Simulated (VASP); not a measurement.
# VN (I4/mmm) in VASP: notebook, part 2 of 2

VASP 6.6.1.

### Step 3. Electric field gradients, PBE, collinear spin, ferromagnetic start (zz strain of +2 %)

INCAR reads:

```
SYSTEM = VN
PREC = Accurate ; ENCUT = 520
EDIFF = 1E-8 ; ISMEAR = -1
SIGMA = 0.08 ; LREAL = .FALSE.
LASPH = .TRUE. ; NELM = 200
ALGO = Normal ; ISIF = 2
LWAVE = .FALSE. ; LCHARG = .FALSE.
ISPIN = 2 ; MAGMOM = 1.5 0
LORBIT = 11 ; LMAXMIX = 4
GGA = PE ; LEFG = .TRUE.
NBANDS = 20 ; GGA_COMPAT = .FALSE.
```

KPOINTS reads:

```
regular mesh
0
G
  14 14 14
  0 0 0
```

POSCAR reads:

```
VN
1.0
    0.0000000000      2.0640000000      2.1052800000
    2.0640000000      0.0000000000      2.1052800000
    2.0640000000      2.0640000000      0.0000000000
V N
1 1
Direct
    0.0000000000      0.0000000000      0.0000000000
    0.5000000000      0.5000000000      0.5000000000
```

Potentials or basis: VASP PAW PBE potentials, release 64 (V_sv, N).

Command:

```bash
$ cat potpaw_PBE.64/V_sv/POTCAR potpaw_PBE.64/N/POTCAR > POTCAR
$ mpirun -np 1 vasp_std > vasp.out
```

OUTCAR:

```text
SYSTEM = VN
   PREC = Accurate
   ENCUT = 520
   EDIFF = 1E-8
   ISMEAR = -1
   LREAL = .FALSE.
   LASPH = .TRUE.
   NELM = 200
   ISIF = 2
   ISPIN = 2
   LORBIT = 11
   GGA = PE

 ion  position               nearest neighbor table
   1  0.000  0.000  0.000-   2 2.06   2 2.06   2 2.06   2 2.06   2 2.11   2 2.11
   2  0.500  0.500  0.500-   1 2.06   1 2.06   1 2.06   1 2.06   1 2.11   1 2.11

  LATTYP: Found a body centered tetragonal cell.
 ALAT       =     2.9189367927
 C/A-ratio  =     1.4424978336

  Lattice vectors:

 A1 = (  -2.0640000000,   0.0000000000,   2.1052800000)
 A2 = (   2.0640000000,   0.0000000000,   2.1052800000)
 A3 = (   0.0000000000,   2.0640000000,  -2.1052800000)

Analysis of symmetry for initial positions (statically):
=====================================================================
 Subroutine PRICEL returns:
 Original cell was already a primitive cell.

 Routine SETGRP: Setting up the symmetry group for a
 body centered tetragonal supercell.

 Subroutine GETGRP returns: Found 16 space group operations
 (whereof 16 operations were pure point group operations)
 out of a pool of 16 trial point group operations.

The static configuration has the point symmetry D_4h.

Analysis of symmetry for dynamics (positions and initial velocities):
=====================================================================
 Subroutine PRICEL returns:
 Original cell was already a primitive cell.

 Routine SETGRP: Setting up the symmetry group for a
 body centered tetragonal supercell.
[... 1290 lines left out ...]
  --------------------------------------------------------------------------------------
  -------------------------------------------------------------------------------------
  Total       -0.5290601     -0.5290601     -1.3337804      0.0000000      0.0000000      0.0000000
  in kB      -47.2559331    -47.2559331   -119.1339802      0.0000000      0.0000000      0.0000000
  external PRESSURE =     -71.2152822 kB  Pullay stress =       0.0000000 kB

 VOLUME and BASIS-vectors are now :
 -----------------------------------------------------------------------------
  energy-cutoff  :      520.00
  volume of cell :       17.94
      direct lattice vectors                 reciprocal lattice vectors
     0.000000000  2.064000000  2.105280000    -0.242248062  0.242248062  0.237498100
     2.064000000  0.000000000  2.105280000     0.242248062 -0.242248062  0.237498100
     2.064000000  2.064000000  0.000000000     0.242248062  0.242248062 -0.237498100

 POSITION                                       TOTAL-FORCE (eV/Angst)
 -----------------------------------------------------------------------------------
      0.00000      0.00000      0.00000        -0.000000      0.000000      0.000000
      2.06400      2.06400      2.10528         0.000000     -0.000000     -0.000000
 -----------------------------------------------------------------------------------
    total drift:                                0.000000     -0.000000     -0.000000

  FREE ENERGIE OF THE ION-ELECTRON SYSTEM (eV)
  ---------------------------------------------------
  free  energy   TOTEN  =       -19.3027237973 eV

  energy  without entropy=      -19.2645006640  energy(sigma->0) =      -19.28361223

 Electric field gradients (V/A^2)
---------------------------------------------------------------------
 ion       V_xx      V_yy      V_zz      V_xy      V_xz      V_yz
---------------------------------------------------------------------
   1      -7.430    -7.430    14.859     0.001    -0.000    -0.000
   2      -3.037    -3.037     6.074    -0.001    -0.001    -0.001
---------------------------------------------------------------------

 Electric field gradients after diagonalization (V/A^2)
 (convention: |V_zz| > |V_xx| > |V_yy|)
----------------------------------------------------------------------
 ion       V_xx      V_yy      V_zz     asymmetry (V_yy - V_xx)/ V_zz
----------------------------------------------------------------------
   1      -7.431    -7.429    14.859       0.000
   2      -3.038    -3.036     6.074       0.000
----------------------------------------------------------------------

           NMR quadrupolar parameters

 Cq : quadrupolar parameter    Cq=e*Q*V_zz/h
 eta: asymmetry parameters     (V_yy - V_xx)/ V_zz
 Q  : nuclear electric quadrupole moment in mb (millibarn)
----------------------------------------------------------------------
 ion       Cq(MHz)       eta       Q (mb)
----------------------------------------------------------------------
   1       0.036       0.000       1.000
   2       0.015       0.000       1.000
----------------------------------------------------------------------

 total charge

# of ion       s       p       d       tot
------------------------------------------
    1        2.232   6.264   3.118  11.614
    2        1.244   2.497   0.000   3.742
--------------------------------------------------
tot          3.476   8.761   3.118  15.355

 magnetization (x)

# of ion       s       p       d       tot
------------------------------------------
    1        0.000  -0.000   0.000   0.000
    2        0.000  -0.000   0.000  -0.000
--------------------------------------------------
tot          0.000  -0.000   0.000   0.000
```

OSZICAR:

```text
N       E                     dE             d eps       ncg     rms          rms(c)
DAV:   1     0.149715931089E+03    0.14972E+03   -0.87592E+03 19616   0.989E+02
DAV:   2    -0.189519525822E+02   -0.16867E+03   -0.15958E+03 20440   0.319E+02
[... 12 lines left out ...]
DAV:  15    -0.193027232100E+02   -0.92592E-06   -0.59709E-07 21552   0.769E-03    0.493E-03
DAV:  16    -0.193027236574E+02   -0.44746E-06   -0.31148E-07 21072   0.436E-03    0.280E-03
DAV:  17    -0.193027238287E+02   -0.17128E-06   -0.11512E-07 21520   0.271E-03    0.140E-03
DAV:  18    -0.193027238388E+02   -0.10063E-07   -0.32056E-08 19344   0.130E-03    0.701E-04
DAV:  19    -0.193027238055E+02    0.33318E-07   -0.10629E-08 11172   0.872E-04    0.203E-04
DAV:  20    -0.193027237973E+02    0.81441E-08   -0.17413E-09  9968   0.300E-04
   1 F= -.19302724E+02 E0= -.19283612E+02  d E =-.382231E-01  mag=     0.0000
```

stdout:

```text
POSCAR found type information on POSCAR V N
 POSCAR found :  2 types and       2 ions
 scaLAPACK will be used
 LDA part: xc-table for (Slater+PW92), standard interpolation
 POSCAR, INCAR and KPOINTS ok, starting setup
 FFT: planning ... GRIDC
 FFT: planning ... GRID_SOFT
 FFT: planning ... GRID
 WAVECAR not read
 entering main loop
ion   1

ion   2
```

Wall time 4.1 min (1 thread of Oxide Virtual Turin-like, shared host); peak memory 0.22 GiB.

Results:

```yaml
Free_energy: -19.3027 eV
Pressure: -7.1 GPa
Band_gap_on_the_k_mesh: zero (filled and empty bands overlap)
Net_moment: 0.00 μB per cell
Largest_electric_field_gradient_by_atom: V +14.9; N +6.1 V/Å²
Valence_electrons_inside_the_program's_atomic_spheres: V 11.61; N 3.74
```

Stress tensor (GPa, compression positive):
```
 -4.73   0.00   0.00
  0.00  -4.73   0.00
  0.00   0.00 -11.91
```

Levels at points of the mesh, in eV from the Fermi level:
Spin up:
| k point | band 5 | band 6 | band 7 | band 8 | band 9 | band 10 | band 11 | band 12 | band 13 | band 14 |
| --- | --- | --- | --- | --- | --- | --- | --- | --- | --- | --- |
| (0.00, 0.00, 0.00) | -17.77 | -2.19 | -2.16 | -2.16 | -1.57 | -1.41 | -1.41 | -0.51 | -0.39 | 5.72 |
| (0.50, 0.00, 0.00) | -15.16 | -8.69 | -5.92 | -5.92 | 0.54 | 0.61 | 1.41 | 4.71 | 4.98 | 6.15 |
| (0.50, 0.50, 0.00) | -16.03 | -6.66 | -3.66 | -3.50 | -3.50 | 0.48 | 1.16 | 1.16 | 2.48 | 10.18 |
| (0.50, 0.00, 0.50) | -15.99 | -6.49 | -3.67 | -3.63 | -3.61 | 0.50 | 1.12 | 1.22 | 2.59 | 10.09 |
Spin down:
```tsv
k point	band 5	band 6	band 7	band 8	band 9	band 10	band 11	band 12	band 13	band 14
(0.00, 0.00, 0.00)	-17.77	-2.19	-2.16	-2.16	-1.57	-1.41	-1.41	-0.51	-0.39	5.72
(0.50, 0.00, 0.00)	-15.16	-8.69	-5.92	-5.92	0.54	0.61	1.41	4.71	4.98	6.15
(0.50, 0.50, 0.00)	-16.03	-6.66	-3.66	-3.50	-3.50	0.48	1.16	1.16	2.48	10.18
(0.50, 0.00, 0.50)	-15.99	-6.49	-3.67	-3.63	-3.61	0.50	1.12	1.22	2.59	10.09
```

Electric field gradients, principal values (V/Å²):
```
atom   least  middle  greatest (by size)
 1 V  -7.429  -7.431              14.859
 2 N  -3.036  -3.038               6.074
```

Caveat: the cell differs from its parent crystal (zz strain of +2 %); the stress differs along the axes, from -12 to -5 GPa; the moments typed at the start vanished in this run; without QUAD_EFG the Cq values of the log hold for a quadrupole moment of 1 mb, not for the nuclei.

### Step 4. Electric field gradients, PBE, collinear spin, ferromagnetic start (zz strain of +2 %)

INCAR reads:

```
ALGO = Normal ; EDIFF = 1E-8
ENCUT = 520 ; GGA = PE
GGA_COMPAT = False ; ISIF = 2
ISMEAR = -1 ; ISPIN = 2
LASPH = True ; LCHARG = False
LEFG = True ; LMAXMIX = 4
LORBIT = 11 ; LREAL = False
LWAVE = False ; MAGMOM = 1.5 0
NBANDS = 20 ; NELM = 200
PREC = Accurate ; SIGMA = 0.08
```

KPOINTS reads:

```
k-points
0
Gamma
  14 14 14
```

POSCAR is that of step 3.

Potentials or basis: VASP PAW PBE potentials, release 64 (V_sv, N).

Command:

```bash
$ cat potpaw_PBE.64/V_sv/POTCAR potpaw_PBE.64/N/POTCAR > POTCAR
$ mpirun -np 1 vasp_std > vasp.out
```

OUTCAR:

```text
EDIFF = 1E-8
   ENCUT = 520
   GGA = PE
   ISIF = 2
   ISMEAR = -1
   ISPIN = 2
   LASPH = True
   LORBIT = 11
   LREAL = False
   NELM = 200
   PREC = Accurate

 ion  position               nearest neighbor table
   1  0.000  0.000  0.000-   2 2.06   2 2.06   2 2.06   2 2.06   2 2.11   2 2.11
   2  0.500  0.500  0.500-   1 2.06   1 2.06   1 2.06   1 2.06   1 2.11   1 2.11

  LATTYP: Found a body centered tetragonal cell.
 ALAT       =     2.9189367927
 C/A-ratio  =     1.4424978336

  Lattice vectors:

 A1 = (  -2.0640000000,   0.0000000000,   2.1052800000)
 A2 = (   2.0640000000,   0.0000000000,   2.1052800000)
 A3 = (   0.0000000000,   2.0640000000,  -2.1052800000)
[... 1347 lines left out ...]

 Electric field gradients after diagonalization (V/A^2)
 (convention: |V_zz| > |V_xx| > |V_yy|)
----------------------------------------------------------------------
 ion       V_xx      V_yy      V_zz     asymmetry (V_yy - V_xx)/ V_zz
----------------------------------------------------------------------
   1      -7.431    -7.429    14.859       0.000
   2      -3.038    -3.036     6.074       0.000
----------------------------------------------------------------------

           NMR quadrupolar parameters

 Cq : quadrupolar parameter    Cq=e*Q*V_zz/h
 eta: asymmetry parameters     (V_yy - V_xx)/ V_zz
 Q  : nuclear electric quadrupole moment in mb (millibarn)
----------------------------------------------------------------------
 ion       Cq(MHz)       eta       Q (mb)
----------------------------------------------------------------------
   1       0.036       0.000       1.000
   2       0.015       0.000       1.000
----------------------------------------------------------------------

 total charge

# of ion       s       p       d       tot
------------------------------------------
    1        2.232   6.264   3.118  11.614
    2        1.244   2.497   0.000   3.742
--------------------------------------------------
tot          3.476   8.761   3.118  15.355

 magnetization (x)

# of ion       s       p       d       tot
------------------------------------------
    1        0.000  -0.000   0.000   0.000
    2        0.000  -0.000   0.000  -0.000
--------------------------------------------------
tot          0.000  -0.000   0.000   0.000
```

It took 4.4 min on 1 thread of Oxide Virtual Turin-like, shared host; peak memory 0.22 GiB.

Results:

```yaml
Free_energy: -19.3027 eV
Pressure: -7.1 GPa
Band_gap_on_the_k_mesh: zero (filled and empty bands overlap)
Net_moment: 0.00 μB per cell
Largest_electric_field_gradient_by_atom: V +14.9; N +6.1 V/Å²
Valence_electrons_inside_the_program's_atomic_spheres: V 11.61; N 3.74
```

Electric field gradients, principal values (V/Å²):
```
atom   least  middle  greatest (by size)
 1 V  -7.429  -7.431              14.859
 2 N  -3.036  -3.038               6.074
```

Caveat: the cell differs from its parent crystal (zz strain of +2 %); the stress differs along the axes, from -12 to -5 GPa; the moments typed at the start vanished in this run; without QUAD_EFG the Cq values of the log hold for a quadrupole moment of 1 mb, not for the nuclei.
